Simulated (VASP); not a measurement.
Wanted: the native input for a VASP 6.6.1 run.

| Quantity | Value |
| --- | --- |
| Task | relaxation of cell and atoms |
| Functional | r2SCAN |
| Potentials or basis | VASP PAW PBE potentials, release 64 (Ba_sv, F) |
| Cutoff | 660 eV |
| k mesh | 6 × 6 × 6 |
| Occupations | gaussian, width 0.02 eV |
| Spin | no spin polarisation |
| Dipole correction | no |
| Further INCAR settings | ALGO = Normal; EDIFF = 1e-07; IBRION = 2; EDIFFG = -0.015; NSW = 80; ISIF = 3 |

Crystal: BaF2.

```xyz
9
Lattice="0.0000 3.0974 -3.0974 6.1949 0.0000 0.0000 -3.0974 -6.1949 -3.0974" Properties=species:S:1:pos:R:3 pbc="T T T"
Ba    3.0974    0.0000   -3.0974
Ba    0.0000    0.0000    0.0000
Ba    0.0000   -3.0974   -3.0974
F     1.5487   -1.5487   -4.6462
F     4.6462   -1.5487   -1.5487
F     1.5487    1.5487   -1.5487
F     1.5487   -1.5487   -1.5487
F     4.6462    1.5487   -1.5487
F    -1.5487   -1.5487   -4.6462
```

These files were run (other wordings do the same):

POSCAR

```
BaF2
1.0
    0.0000000000      3.0974401253     -3.0974401253
    6.1948802507      0.0000000000      0.0000000000
   -3.0974401253     -6.1948802507     -3.0974401253
Ba F
3 6
Direct
    0.6666666667      0.6666666667      0.3333333333
    0.0000000000      0.0000000000      0.0000000000
    0.3333333333      0.3333333333      0.6666666667
    0.8333333333      0.5833333333      0.6666666667
    0.1666666667      0.9166666667      0.3333333333
    0.5000000000      0.2500000000      0.0000000000
    0.1666666667      0.4166666667      0.3333333333
    0.5000000000      0.7500000000      0.0000000000
    0.8333333333      0.0833333333      0.6666666667
```

INCAR.step1

```
ALGO = Normal
EDIFF = 1E-5
EDIFFG = -0.005
ENCUT = 660
GGA = PE
GGA_COMPAT = F
IBRION = 2
ISIF = 3
ISMEAR = 0
KPAR = 4
LASPH = T
LCHARG = F
LREAL = F
LWAVE = T
NELM = 120
NELMIN = 4
NSW = 100
PREC = Accurate
SIGMA = 0.02
```

INCAR.step2

```
ALGO = Normal
EDIFF = 1E-7
EDIFFG = -0.015
ENCUT = 660
GGA_COMPAT = F
IBRION = 2
ISIF = 3
ISMEAR = 0
ISTART = 1
KPAR = 4
LASPH = T
LCHARG = F
LMIXTAU = T
LREAL = F
LWAVE = F
METAGGA = R2SCAN
NELM = 120
NELMIN = 4
NSW = 80
PREC = Accurate
SIGMA = 0.02
```

KPOINTS

```
k-points
0
Gamma
  6 6 6
```

Potentials or basis: VASP PAW PBE potentials, release 64 (Ba_sv, F).

Run with:

```console
$ cat potpaw_PBE.64/Ba_sv/POTCAR potpaw_PBE.64/F/POTCAR > POTCAR
$ cp INCAR.step1 INCAR
$ mpirun -np 4 vasp_std > vasp.out
$ cp INCAR.step2 INCAR
$ mpirun -np 4 vasp_std > vasp.out
```

Results of the run:

```
Relaxed volume                        : 20.13 Å³/atom
Relaxed cell                          : a = 4.403 Å, b = 6.227 Å, c = 7.627 Å, α = 114.09°, β = 106.78°, γ = 90.00°
Space group after relaxing (to 0.1 Å) : Fm-3m (No. 225)
Energy gained by relaxing             : 0.7 meV/atom
Ionic steps                           : 2
Pressure after relaxing               : -0.1 GPa
Band gap on the k mesh                : 7.27 eV
```

Caveat: the PAW data sets were made with another functional, which shifts forces and pressure a little; spin-orbit coupling is left out, which moves the levels of the heavy elements.

Run time: 15 min on 4 MPI ranks on Intel(R) Xeon(R) 6975P-C (Granite Rapids), on a shared host, peak memory 0.68 GiB a rank.
